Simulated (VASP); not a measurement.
A run of VASP 6.6.1 is set up as follows.

INCAR

```
SYSTEM = Co
PREC     = Accurate       ! precision mode
ENCUT    = 690            ! plane-wave cutoff, eV
EDIFF    = 1E-7           ! SCF threshold, eV
ISMEAR   = 0              ! smearing method
SIGMA    = 0.1            ! smearing width, eV
LREAL    = .FALSE.        ! projectors in reciprocal space
LASPH    = .TRUE.         ! aspherical terms in the spheres
NELM     = 120            ! most SCF steps
ALGO     = Normal         ! electronic algorithm
ISIF     = 3              ! what is computed and relaxed
LWAVE    = .FALSE.        ! write WAVECAR
LCHARG   = .FALSE.        ! write CHGCAR
GGA      = PS             ! functional
IBRION   = 2              ! ionic algorithm
NSW      = 90             ! ionic steps
EDIFFG   = -0.04          ! ionic threshold
GGA_COMPAT= .FALSE.      
NELMIN   = 4
```

Contents of KPOINTS:

```
regular mesh
0
G
  6 6 6
  0 0 0
```

File POSCAR:

```
Co
1.0
    3.2321793139      0.0000000000      0.0000000000
   -1.6160896570      2.7991493955      0.0000000000
    0.0000000000      0.0000000000      3.6670156285
Co
3
Direct
    0.2254000000      0.0000000000      0.3333333333
    0.0000000000      0.2254000000      0.6666666667
    0.7746000000      0.7746000000      0.0000000000
```

Potentials or basis: VASP PAW PBE potentials, release 64 (Co_sv).

The run is started by

```sh
$ cat potpaw_PBE.64/Co_sv/POTCAR > POTCAR
$ mpirun -np 1 vasp_std > vasp.out
```

(1) Estimate the space group after relaxing (to 0.1 Å).

(2) Estimate the relaxed cell.

Results:

(1) Im-3m (No. 229).

(2) a = 3.831 Å, b = 3.831 Å, c = 2.370 Å, α = 90.00°, β = 90.00°, γ = 120.00°.

Caveat: the k points lie up to 0.44 Å⁻¹ apart in the final cell, too coarse for converged energies and pressures of a metal; the highest band is partly filled, so the run has too few bands; a cell axis changed by over 15 % at a fixed basis, so the end point is rough; the run has no spin polarisation.

Time and hardware: the PBEsol cell relaxation behind this (3 atoms in its input) needed 21 min (wall time) on one MPI rank of AMD EPYC 7R43 (Zen 3). The host was shared with other jobs.
